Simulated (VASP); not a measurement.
Runs of VASP 6.6.1 on TiO2. The structure is that of space group P4_2/mnm (No. 136), or close to it. The cells are those of the table. 

```tsv
cell	gap on the mesh (eV)	pressure (GPa)	largest force (eV/Å)
a = 4.643, b = 4.643, c = 3.100 Å, 6 atoms	1.54	-21.7	0.30
a = 4.629, b = 4.629, c = 2.968 Å, 6 atoms	1.71	-11.3	0.21
a = 4.844, b = 4.844, c = 2.985 Å, 6 atoms	1.56	(b)	0.76
a = 4.673, b = 4.673, c = 2.765 Å, 6 atoms	(d)	5.8	0.21
a = 4.898, b = 4.898, c = 2.785 Å, 6 atoms	1.70	-15.0	0.68
a = 4.592, b = 4.592, c = 3.322 Å, 6 atoms	(a)	-29.2	0.05
a = 4.736, b = 4.736, c = 2.692 Å, 6 atoms	1.87	8.8	0.33
a = 4.769, b = 4.769, c = 2.938 Å, 6 atoms	1.67	-19.1	0.52
a = 4.489, b = 4.489, c = 2.997 Å, 6 atoms	1.78	(c)	0.04
a = 4.833, b = 4.833, c = 2.860 Å, 6 atoms	1.72	-17.3	0.61
a = 4.705, b = 4.705, c = 3.018 Å, 6 atoms	1.59	-20.6	0.42
a = 4.581, b = 4.581, c = 3.184 Å, 6 atoms	1.54	-22.4	0.19
```

Alike in all rows: task single point; level LDA; potentials or basis VASP PAW LDA potentials, release 64 (Ti_sv, O); no spin polarisation; k mesh 8 × 8 × 10; cutoff (eV) 520; smearing gaussian 0.05 eV.

Fill in the values left out.

(a) 1.49; (b) -26.4; (c) -0.4; (d) 1.95.

Caveats: the cell stands under tension (at least some runs); the stress differs along the axes, from -31 to -17 GPa (at least some runs); the stress differs along the axes, from -3 to 24 GPa (at least some runs); the stress differs along the axes, from -24 to 4 GPa (at least some runs); the stress differs along the axes, from -46 to -21 GPa (at least some runs); the stress differs along the axes, from -5 to 37 GPa (at least some runs); the stress differs along the axes, from -8 to 3 GPa (at least some runs).

A k mesh can miss the band edges.

Cost: 12 timed runs behind this (LDA single point; inputs of 6 atoms) took 69 s to 4.2 min of wall time each (median 1.9 min), on one MPI rank of Intel Xeon 6975P-C (Granite Rapids) or Intel Xeon Platinum 8259CL (Skylake/Cascade Lake). Launch command: `mpirun -np 1 vasp_std > vasp.out`. The hosts were shared, so the times are rough.
